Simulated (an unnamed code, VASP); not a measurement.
# SbPbBrO2 in VASP and in the unnamed code

```
CELL_PARAMETERS angstrom
-1.96596 1.96596 6.50143
1.96596 -1.96596 6.50143
1.96596 1.96596 -6.50143
ATOMIC_POSITIONS crystal
Sb 0.32895 0.32895 0.00000
Pb 0.63881 0.63881 0.00000
Br 0.99801 0.99801 0.00000
O 0.75502 0.25502 0.50000
O 0.25502 0.75502 0.50000
```

Alike in both runs: task single point; functional LDA; k mesh 12 × 12 × 12; occupations gaussian, width 0.05 eV; no spin polarisation.

|  | VASP | unnamed code |
| --- | --- | --- |
| version | VASP 6.6.1 | unnamed code |
| potentials or method | VASP PAW LDA potentials, release 64 (Sb, Pb_d, Br, O) | scalar-relativistic, plane waves, PAW |
| plane-wave cutoff (eV) | 520 | 420 |
| valence electrons in the cell | 38 | 48 |

|  | VASP | unnamed code | unnamed code less VASP |
| --- | --- | --- | --- |
| gap on the k mesh at the Fermi level (eV) | 1.31 | 1.38 | +0.067 |
| least direct gap on the mesh (eV) | 2.07 | 2.12 | +0.058 |
| pressure (GPa) | -6.1 | -6.2 | -0.05 |
| traceless stress, the component that is largest in VASP (GPa) | 0.94 | 0.92 | -0.018 |
| rms of the force components (eV/Å) | 0.210 | 0.226 | +0.0161 |

LDA's correlation is that of Perdew and Zunger in VASP and of Perdew and Wang (1992) in the unnamed code. Atom by atom the forces differ by 0.016 eV/Å (rms over components). VASP's potentials hold 38 valence electrons a cell and the unnamed code's 48, so a difference there can come from the potentials and not from the codes.

Neither program's run includes spin-orbit coupling.

Time and hardware:

- unnamed code: 37 s of wall time on 1 thread (processor not recorded), started by `dft run input.yaml --threads 1 --pin off --max-ram 1228MiB --backend cpu --events-out ev --progress --plain --runs-dir out`.

Each time is that of a single run on a host shared with other jobs, which can slow it. A run may also have computed things that aren't shown. The unnamed code was a development build. These times show the scale of the cost.
